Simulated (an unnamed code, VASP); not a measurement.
SiO2 in VASP and in the unnamed code

```
Si O
1.0
     4.13020    0.00000    0.00000
     0.00000    4.13020    0.00000
     0.00000    0.00000    2.53360
Si O
2 4
Cartesian
  2.0651 2.0651 1.2668
  0.0000 0.0000 0.0000
  2.8681 2.8681 0.0000
  0.8030 3.3272 1.2668
  1.2621 1.2621 0.0000
  3.3272 0.8030 1.2668
```

Alike in both runs: task single point; functional LDA; k mesh 6 × 6 × 8; occupations gaussian, width 0.05 eV; no spin polarisation.

```csv
,VASP,unnamed code
version,VASP 6.6.1,unnamed code
potentials or method,"VASP PAW LDA potentials, release 64 (Si, O_h), cutoff 910 eV","scalar-relativistic, plane waves, PAW"
valence electrons in the cell,32,32
```

|  | VASP | unnamed code | unnamed code less VASP |
| --- | --- | --- | --- |
| gap on the k mesh at the Fermi level (eV) | 7.12 | 7.10 | -0.019 |
| least direct gap on the mesh (eV) | 7.12 | 7.10 | -0.019 |
| rms of the force components (eV/Å) | 0.155 | 0.140 | -0.0150 |

LDA's correlation is that of Perdew and Zunger in VASP and of Perdew and Wang (1992) in the unnamed code. Atom by atom the forces differ by 0.015 eV/Å (rms over components).

Noted on VASP's run: the cutoff is short for stress, so the pressure is rough.

How long it took:

|  | VASP | unnamed code |
| --- | --- | --- |
| wall time | not given | 5.6 s |
| run on | 1 core | 2 threads |
| processor | Intel Xeon 6975P-C (Granite Rapids) | Arm Neoverse N1 |
| launch command | `mpirun -np 1 vasp_std > vasp.out` | `dft run input.yaml --threads 2 --pin off --max-ram 4096MiB --backend cpu --events-out ev --progress --plain --runs-dir out` |

Each run was timed once on a shared host, so it is rough. A run may also have computed things that aren't shown. The unnamed code was a development build.
